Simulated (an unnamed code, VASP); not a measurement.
**Two plane-wave programs on SiSeS**

```xyz
6
Lattice="3.3010 0.0000 0.0000 -1.6505 2.8587 0.0000 0.0000 0.0000 23.6224" Properties=species:S:1:pos:R:3 pbc="T T T"
Si    0.0000    0.0000    6.1375
Si    3.3010    1.9058   13.2687
S     0.0000    1.9058    7.5612
S     3.3010    0.0000   14.6924
Se    0.0000    1.9058    4.5000
Se    3.3010    0.0000   11.6312
```

Alike in both runs: task single point; functional PBE; dispersion D3(BJ); k mesh 12 × 12 × 1; occupations gaussian, width 0.1 eV; no spin polarisation.

|  | VASP | unnamed code |
| --- | --- | --- |
| version | VASP 6.6.1 | unnamed code |
| potentials or method | VASP PAW PBE potentials, release 64 (Si, S, Se) | scalar-relativistic, plane waves, PAW |
| plane-wave cutoff (eV) | 400 | 420 |
| valence electrons in the cell | 32 | 52 |

|  | VASP | unnamed code | unnamed code less VASP |
| --- | --- | --- | --- |
| gap on the k mesh at the Fermi level (eV) | none | none | - |
| rms of the force components (eV/Å) | 0.024 | 0.034 | +0.0104 |
| work function, face that differs most (eV) | 5.30 | 5.32 | +0.022 |

A gap of «none» marks a metal or a gap that the smearing closes. VASP's potentials hold 32 valence electrons a cell and the unnamed code's 52, so a difference there can come from the potentials and not from the codes.

How long it took:

|  | VASP | unnamed code |
| --- | --- | --- |
| wall time | not given | 2.9 s |
| run on | 1 core | 1 thread |
| processor | Intel Xeon 8481C | AMD EPYC 9R45 (Zen 5) |
| launch command | `mpirun -np 1 vasp_std > vasp.out` | `dft run input.yaml --threads 1 --pin off --max-ram 3072MiB --backend cpu --events-out ev --progress --plain --runs-dir out` |

Each time is that of a single run on a shared host, so it is rough. A run may also have computed things that aren't shown. The unnamed code was a development build.
